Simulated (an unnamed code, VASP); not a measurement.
**Two plane-wave programs on PbS2**

```
CELL_PARAMETERS angstrom
0.00000 3.39102 3.39102
3.39102 0.00000 3.39102
3.39102 3.39102 0.00000
ATOMIC_POSITIONS crystal
Pb 0.00000 0.00000 0.00000
S 0.25000 0.25000 0.25000
S 0.75000 0.75000 0.75000
```

Alike in both runs: task single point; functional PBE; k mesh 10 × 10 × 10; no spin polarisation.

|  | VASP | unnamed code |
| --- | --- | --- |
| version | VASP 6.6.1 | unnamed code |
| potentials or method | VASP PAW PBE potentials, release 64 (Pb_d, S) | scalar-relativistic, plane waves, PAW |
| plane-wave cutoff (eV) | 500 | 420 |
| occupations | tetrahedron | tetrahedron-uncorrected |
| valence electrons in the cell | 26 | 26 |

|  | VASP | unnamed code | unnamed code less VASP |
| --- | --- | --- | --- |
| gap on the k mesh at the Fermi level (eV) | none | none | - |
| pressure (GPa) | 0.2 | 0.2 | +0.02 |

A gap of «none» marks a metal or a gap that the smearing closes. The unnamed code's warnings: band table not solved further.

Neither program's run includes spin-orbit coupling.

Cost of the runs:

- unnamed code: 1.4 s of wall time on 2 threads of an Intel Xeon Platinum 8488C (Sapphire Rapids), started by `dft run input.yaml --threads 2 --pin off --max-ram 2662MiB --backend cpu --events-out ev --progress --plain --runs-dir out`.

Each run was timed once on a host shared with other jobs, which can slow it. A run may also have computed things that aren't shown. The unnamed code was a development build. These times show the scale of the cost.
